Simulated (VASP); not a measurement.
# WS2 (P6_3/mmc) in VASP: single point with r2SCAN

Aim: the single point of WS2 with r2SCAN.

Program: VASP 6.6.1. These are calculated values, not measurements. Logs are shortened: lines on timing, memory, paths and dates and some standing lists are left out, and cuts for length are marked.

## (1) The cell of the first run

The structure is hexagonal, space group P6_3/mmc (No. 194). The conventional cell has a = 3.184 Å, b = 3.184 Å, c = 12.978 Å, α = 90.00°, β = 90.00°, γ = 120.00°. W (site symmetry -6m2) has 6 S at 2.41 Å and 6 W at 3.18 Å within 3.2 Å. S (site symmetry 3m) has 3 W at 2.41 Å and 7 S at 3.12 to 3.18 Å within 3.2 Å.

## (2) Single point, r2SCAN

POSCAR

```
WS2
1.0
    3.1842228922      0.0000000000      0.0000000000
   -1.5921114461      2.7576179160      0.0000000000
    0.0000000000      0.0000000000     12.9782823600
W S
2 4
Direct
    0.3333333300      0.6666666700      0.2500000000
    0.6666666700      0.3333333300      0.7500000000
    0.3333333300      0.6666666700      0.6298049400
    0.6666666700      0.3333333300      0.1298049400
    0.3333333300      0.6666666700      0.8701950600
    0.6666666700      0.3333333300      0.3701950600
```

INCAR.step1

```
PREC     = Accurate       # precision mode
ENCUT    = 550            # plane-wave cutoff, eV
ISMEAR   = 0              # smearing method
SIGMA    = 0.1            # smearing width, eV
LREAL    = False          # projectors in reciprocal space
LASPH    = True           # aspherical terms in the spheres
NELM     = 120            # most SCF steps
NBANDS   = 35             # bands
GGA      = PE             # functional
ALGO     = Normal         # electronic algorithm
EDIFF    = 1E-5           # SCF threshold, eV
LWAVE    = True           # write WAVECAR
LCHARG   = False          # write CHGCAR
GGA_COMPAT= False
```

INCAR.step2

```
PREC     = Accurate       # precision mode
ENCUT    = 550            # plane-wave cutoff, eV
EDIFF    = 1E-6           # SCF threshold, eV
ISMEAR   = 0              # smearing method
SIGMA    = 0.1            # smearing width, eV
LREAL    = False          # projectors in reciprocal space
LASPH    = True           # aspherical terms in the spheres
NELM     = 120            # most SCF steps
ALGO     = Normal         # electronic algorithm
ISIF     = 2              # what is computed and relaxed
LWAVE    = False          # write WAVECAR
LCHARG   = True           # write CHGCAR
METAGGA  = R2SCAN         # meta-GGA
LMIXTAU  = True         
LELF     = True           # ELF
LVHAR    = True         
NBANDS   = 35             # bands
ISTART   = 1            
GGA_COMPAT= False
```

KPOINTS

```
regular mesh
0
Gamma
  6 6 2
```

Potentials or basis: VASP PAW PBE potentials, release 64 (W_sv, S).

Started as:

```console
$ cat potpaw_PBE.64/W_sv/POTCAR potpaw_PBE.64/S/POTCAR > POTCAR
$ cp INCAR.step1 INCAR
$ mpirun -np 1 vasp_std > vasp.out
$ cp INCAR.step2 INCAR
$ mpirun -np 1 vasp_std > vasp.out
```

OUTCAR:

```text
PREC = Accurate
   ENCUT = 550
   EDIFF = 1E-6
   ISMEAR = 0
   LREAL = False
   LASPH = True
   NELM = 120
   ISIF = 2
   METAGGA = R2SCAN
   ISTART = 1

 ion  position               nearest neighbor table
   1  0.333  0.667  0.250-   4 2.41   6 2.41   4 2.41   6 2.41   4 2.41   6 2.41
   2  0.667  0.333  0.750-   3 2.41   5 2.41   3 2.41   5 2.41   3 2.41   5 2.41
   3  0.333  0.667  0.630-   2 2.41   2 2.41   2 2.41
   4  0.667  0.333  0.130-   1 2.41   1 2.41   1 2.41
   5  0.333  0.667  0.870-   2 2.41   2 2.41   2 2.41
   6  0.667  0.333  0.370-   1 2.41   1 2.41   1 2.41

  LATTYP: Found a hexagonal cell.
 ALAT       =     3.1842228922
 C/A-ratio  =     4.0758083838

  Lattice vectors:

 A1 = (   3.1842228922,   0.0000000000,   0.0000000000)
 A2 = (  -1.5921114461,   2.7576179160,   0.0000000000)
 A3 = (   0.0000000000,   0.0000000000,  12.9782823600)

Analysis of symmetry for initial positions (statically):
=====================================================================
 Subroutine PRICEL returns:
 Original cell was already a primitive cell.

 Routine SETGRP: Setting up the symmetry group for a
 hexagonal supercell.

 Subroutine GETGRP returns: Found 24 space group operations
 (whereof 12 operations were pure point group operations)
 out of a pool of 24 trial point group operations.

The static configuration has the point symmetry D_3d.
 The point group associated with its full space group is D_6h.

Analysis of symmetry for dynamics (positions and initial velocities):
=====================================================================
 Subroutine PRICEL returns:
 Original cell was already a primitive cell.

 Routine SETGRP: Setting up the symmetry group for a
 hexagonal supercell.

 Subroutine GETGRP returns: Found 24 space group operations
 (whereof 12 operations were pure point group operations)
 out of a pool of 24 trial point group operations.

The dynamic configuration has the point symmetry D_3d.
 The point group associated with its full space group is D_6h.

 Subroutine INISYM returns: Found 24 space group operations
 (whereof 12 operations are pure point group operations),
 and found     1 'primitive' translations

----------------------------------------------------------------------------------------

                                     Primitive cell

  volume of cell :     113.9606

[... 86 lines left out ...]
   LREAL  =      F    real-space projection
   EDIFFG = 0.1E-04   stopping-criterion for IOM
   NSW    =      0    number of steps for IOM
   IBRION =     -1    ionic relax: 0-MD 1-quasi-New 2-CG
   NFREE  =      0    steps in history (QN), initial steepest desc. (CG)
   ISIF   =      2    stress and relaxation
   ISYM   =      2    0-nonsym 1-usesym 2-fastsym
   POTIM  = 0.5000    time-step for ionic-motion
   TEBEG  =    0.0;   TEEND  =   0.0 temperature during run
   PSTRESS=    0.0 pullay stress
   NELECT =      52.0000    total number of electrons
   NUPDOWN=      -1.0000    fix difference up-down
   EMIN   =  10.00;   EMAX   =-10.00  energy-range for DOS
   EFERMI =   0.00;   METHOD = LEGACY
   ISMEAR =     0;   SIGMA  =   0.10  broadening in eV -4-tet -1-fermi 0-gaus
   EFERMI_NEDOS =   21; number of points for ismear=-14 and -15
   IALGO  =     38    algorithm
   IMIX   =      4    mixing-type and parameters
     AMIX     =   0.40;   BMIX     =  1.00
     AMIX_MAG =   1.60;   BMIX_MAG =  1.00
  volume/ion in A,a.u.               =      18.99       128.17
  Fermi-wavevector in a.u.,A,eV,Ry     =   1.260350  2.381715 21.612597  1.588481
  Thomas-Fermi vector in A             =   2.393864
   LORBIT       =      0    0 simple, 1 ext, 2 COOP (PROOUT), +10 PAW based schemes
   METAGGA = R2SCAN    functional components
   LHFCALC =     F    Hartree Fock is set to
   AEXX    =    0.0000 exact exchange contribution
   IVDW    =     0    specifies the selected vdW correction
   LEPSILON=     F    determine dielectric tensor
   LRPA    =     F    only Hartree local field effects (RPA)
 non-spin polarized calculation
 Gauss-broadening in eV      SIGMA  =   0.10
  energy-cutoff  :      550.00
  volume of cell :      113.96
 maximum number of plane-waves:      3384
   NGX = 13   NGY = 13   NGZ = 49

 number of electron      52.0000007 magnetization

 Free energy of the ion-electron system (eV)
  ---------------------------------------------------
  ext. energy  EPLUGINS =         0.00000000
  ---------------------------------------------------
  free energy    TOTEN  =      -140.16233924 eV

  energy without entropy =     -140.16233923  energy(sigma->0) =     -140.16233923

 E-fermi :   6.8013     XC(G=0): -11.1758

 val. band max:        6.3913124221   @ k =   0.0000   0.0000   0.0000
 cond. band min:       7.7383442419   @ k =   0.1667   0.1667   0.0000
 fundamental gap:      1.3470318198
 Fermi energy:         6.8013056846

 k-point     1 :       0.0000    0.0000    0.0000
  band No.  band energies     occupation
      1     -70.1222      2.00000
      2     -70.1222      2.00000
      3     -33.7103      2.00000
      4     -33.7103      2.00000
      5     -33.5551      2.00000
      6     -33.5551      2.00000
[... 521 lines left out ...]
     34      11.6118      0.00000
     35      13.1991      0.00000

------------------------ aborting loop because EDIFF is reached ----------------------------------------

  FORCE on cell =-STRESS in cart. coord.  units (eV):
  Direction    XX          YY          ZZ          XY          YZ          ZX
  --------------------------------------------------------------------------------------
  -------------------------------------------------------------------------------------
  Total       -0.0667066     -0.0667066      0.0091835     -0.0000000     -0.0000000      0.0000000
  in kB       -0.9378309     -0.9378309      0.1291109     -0.0000000     -0.0000000      0.0000000
  external PRESSURE =      -0.5821836 kB  Pullay stress =       0.0000000 kB

 VOLUME and BASIS-vectors are now :
 -----------------------------------------------------------------------------
  energy-cutoff  :      550.00
  volume of cell :      113.96
      direct lattice vectors                 reciprocal lattice vectors
     3.184222892  0.000000000  0.000000000     0.314048367  0.181315909  0.000000000
    -1.592111446  2.757617916  0.000000000     0.000000000  0.362631819  0.000000000
     0.000000000  0.000000000 12.978282360     0.000000000  0.000000000  0.077051799

 POSITION                                       TOTAL-FORCE (eV/Angst)
 -----------------------------------------------------------------------------------
     -0.00000      1.83841      3.24457         0.000000     -0.000000      0.000000
      1.59211      0.91921      9.73371        -0.000000      0.000000      0.000000
     -0.00000      1.83841      8.17379        -0.000000     -0.000000      0.007592
      1.59211      0.91921      1.68465         0.000000     -0.000000      0.007592
     -0.00000      1.83841     11.29364        -0.000000     -0.000000     -0.007592
      1.59211      0.91921      4.80450         0.000000      0.000000     -0.007592
 -----------------------------------------------------------------------------------
    total drift:                               -0.000010      0.000006     -0.000000

  FREE ENERGIE OF THE ION-ELECTRON SYSTEM (eV)
  ---------------------------------------------------
  free  energy   TOTEN  =      -140.1623392350 eV

  energy  without entropy=     -140.1623392350  energy(sigma->0) =     -140.16233923
```

OSZICAR.step1:

```text
N       E                     dE             d eps       ncg     rms          rms(c)
DAV:   1     0.526751298463E+03    0.52675E+03   -0.29241E+04  1076   0.153E+03
DAV:   2    -0.169817920806E+02   -0.54373E+03   -0.52335E+03  1163   0.410E+02
DAV:   3    -0.492834923076E+02   -0.32302E+02   -0.31787E+02  1210   0.954E+01
DAV:   4    -0.500725978974E+02   -0.78911E+00   -0.78534E+00  1205   0.155E+01
DAV:   5    -0.500895613814E+02   -0.16963E-01   -0.16945E-01  1180   0.243E+00    0.374E+01
DAV:   6    -0.476786791405E+02    0.24109E+01   -0.86187E+00  1120   0.195E+01    0.161E+01
DAV:   7    -0.474500178617E+02    0.22866E+00   -0.24155E+00  1094   0.825E+00    0.667E+00
DAV:   8    -0.473209445767E+02    0.12907E+00   -0.36387E-01  1148   0.416E+00    0.198E+00
DAV:   9    -0.473231218730E+02   -0.21773E-02   -0.44150E-02  1206   0.109E+00    0.107E+00
DAV:  10    -0.473213754915E+02    0.17464E-02   -0.22153E-02  1183   0.940E-01    0.339E-01
DAV:  11    -0.473209266387E+02    0.44885E-03   -0.36445E-03  1062   0.354E-01    0.157E-01
DAV:  12    -0.473209285609E+02   -0.19222E-05   -0.16961E-04  1045   0.685E-02    0.547E-02
DAV:  13    -0.473209681626E+02   -0.39602E-04   -0.32906E-05   959   0.341E-02    0.486E-02
DAV:  14    -0.473209715431E+02   -0.33805E-05   -0.16761E-05   809   0.262E-02
   1 F= -.47320972E+02 E0= -.47320972E+02  d E =-.307591E-10
```

Run time: 3.2 min. Hardware: 1 thread of Intel Xeon (Emerald Rapids), shared host; peak memory 0.27 GiB.

What came out:

* Free energy: -140.1623 eV
* Pressure: -0.1 GPa
* Largest force: 0.008 eV/Å
* Band gap on the k mesh: 1.35 eV (least direct gap 1.87 eV)

Forces in eV/Å, atoms in the order of the input:
```
W    0.000  0.000  0.000
W    0.000  0.000  0.000
S    0.000  0.000  0.008
S    0.000  0.000  0.008
S    0.000  0.000 -0.008
S    0.000  0.000 -0.008
```

Levels at points of the mesh, in eV from the valence-band top:
| k point | band 23 | band 24 | band 25 | band 26 | band 27 | band 28 | band 29 | band 30 |
| --- | --- | --- | --- | --- | --- | --- | --- | --- |
| (0.00, 0.00, 0.00) | -2.31 | -1.87 | -0.94 | 0.00 | 2.52 | 2.52 | 2.52 | 2.52 |
| (0.50, 0.00, 0.00) | -2.03 | -1.93 | -1.59 | -1.48 | 2.44 | 2.46 | 2.82 | 2.99 |
| (0.00, 0.00, 0.50) | -2.32 | -2.32 | -0.31 | -0.31 | 2.52 | 2.52 | 2.52 | 2.52 |
| (0.50, 0.00, 0.50) | -1.98 | -1.98 | -1.53 | -1.53 | 2.45 | 2.45 | 2.91 | 2.91 |

Caveat: the PAW data sets were made with another functional, which shifts forces and pressure a little; spin-orbit coupling is left out, which moves the levels of the heavy elements. A k mesh can miss the band edges.
